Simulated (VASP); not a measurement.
Crystal: Sn2As3.

```xyz
10
Lattice="8.1148 0.0000 0.0000 0.0000 8.1148 0.0000 0.0000 0.0000 4.0767" Properties=species:S:1:pos:R:3 pbc="T T T"
Sn    3.0836    7.1410    0.0000
Sn    0.9738    3.0836    0.0000
Sn    5.0312    0.9738    0.0000
Sn    7.1410    5.0312    0.0000
As    0.0000    0.0000    0.0000
As    4.0574    4.0574    0.0000
As    1.4607    5.5181    2.0384
As    2.5967    1.4607    2.0384
As    6.6541    2.5967    2.0384
As    5.5181    6.6541    2.0384
```

```yaml
Program: VASP 6.6.1
Task: relaxation of cell and atoms
Functional: PBE
Potentials_or_basis: VASP PAW PBE potentials, release 64 (Sn_d, As)
Cutoff: 600 eV
k_mesh: 2 × 2 × 4
Occupations: gaussian, width 0.1 eV
Spin: no spin polarisation
```

At the start: pressure -5.0 GPa; volume 26.85 Å³/atom.

**Question.** How do energy, volume and symmetry change on relaxing?

**Answer.** Over 31 steps the energy falls by 215.7 meV/atom and the volume is 23.41 Å³/atom (-12.8 %); space group P4/mbm (No. 127, to 0.1 Å) before and after.

The path:
| step | energy change (eV) | largest force (eV/Å) | pressure (GPa) | volume (Å³) |
| --- | --- | --- | --- | --- |
| 1 | 0.0000 | 1.9781 | -4.99 | 268.45 |
| 2 | -1.2158 | 1.1102 | -0.28 | 237.24 |
| 3 | -1.2780 | 0.8320 | 1.81 | 229.35 |
| 4 | -1.4768 | 0.4486 | 0.35 | 234.35 |
| 5 | -1.5594 | 0.4833 | -1.06 | 241.18 |
| 6 | -1.6500 | 0.5531 | -0.19 | 236.77 |
| 7 | -1.7337 | 0.7092 | 2.62 | 225.90 |
| 8 | -1.7626 | 0.6852 | 2.59 | 225.77 |
| 9 | -1.8432 | 0.6192 | 2.55 | 225.37 |
| 10 | -1.9768 | 0.4176 | 2.67 | 224.58 |
| 11 | -1.9531 | 0.2463 | 3.78 | 223.01 |
| 12 | -2.0240 | 0.1397 | 2.99 | 223.85 |
| 13 | -2.0958 | 0.0919 | 1.31 | 229.05 |
| 14 | -2.1161 | 0.0780 | -0.17 | 234.31 |
| 15 | -2.1162 | 0.0785 | -0.07 | 233.91 |
| 16 | -2.1176 | 0.0722 | -0.06 | 233.88 |
| 17 | -2.1217 | 0.0535 | -0.03 | 233.78 |
| 18 | -2.1291 | 0.0162 | 0.04 | 233.57 |
| 19 | -2.1384 | 0.0920 | 0.21 | 233.12 |
| 20 | -2.1401 | 0.1117 | 0.31 | 232.92 |
| 21 | -2.1419 | 0.1622 | 0.53 | 232.50 |
| 22 | -2.1417 | 0.1257 | 0.41 | 232.76 |
| 23 | -2.1426 | 0.1413 | 0.47 | 232.63 |
| 24 | -2.1440 | 0.1441 | 0.44 | 232.77 |
| 25 | -2.1458 | 0.1546 | 0.34 | 233.15 |
| 26 | -2.1469 | 0.1481 | 0.28 | 233.32 |
| 27 | -2.1498 | 0.1302 | 0.13 | 233.82 |
| 28 | -2.1529 | 0.0956 | -0.17 | 234.82 |
| 29 | -2.1531 | 0.0827 | -0.28 | 235.21 |
| 30 | -2.1547 | 0.0706 | -0.21 | 234.89 |
| 31 | -2.1570 | 0.0383 | -0.02 | 234.06 |

Final structure:
```
CELL_PARAMETERS angstrom
7.98039 0.00000 0.00000
0.00000 7.98039 0.00000
0.00000 0.00000 3.67520
ATOMIC_POSITIONS crystal
Sn 0.33838 0.83838 0.00000
Sn 0.16162 0.33838 0.00000
Sn 0.66162 0.16162 0.00000
Sn 0.83838 0.66162 0.00000
As 0.00000 0.00000 0.00000
As 0.50000 0.50000 0.00000
As 0.13699 0.63699 0.50000
As 0.36301 0.13699 0.50000
As 0.86301 0.36301 0.50000
As 0.63699 0.86301 0.50000
```

Caveat: the k points lie up to 0.43 Å⁻¹ apart in the final cell, too coarse for converged energies and pressures of a metal.

Run time: the PBE cell relaxation behind this (10 atoms in its input) took 42 min on one MPI rank of Intel Xeon 6975P-C (Granite Rapids). Command: `mpirun -np 1 vasp_std > vasp.out`. The host was shared with other jobs, which can slow a run.
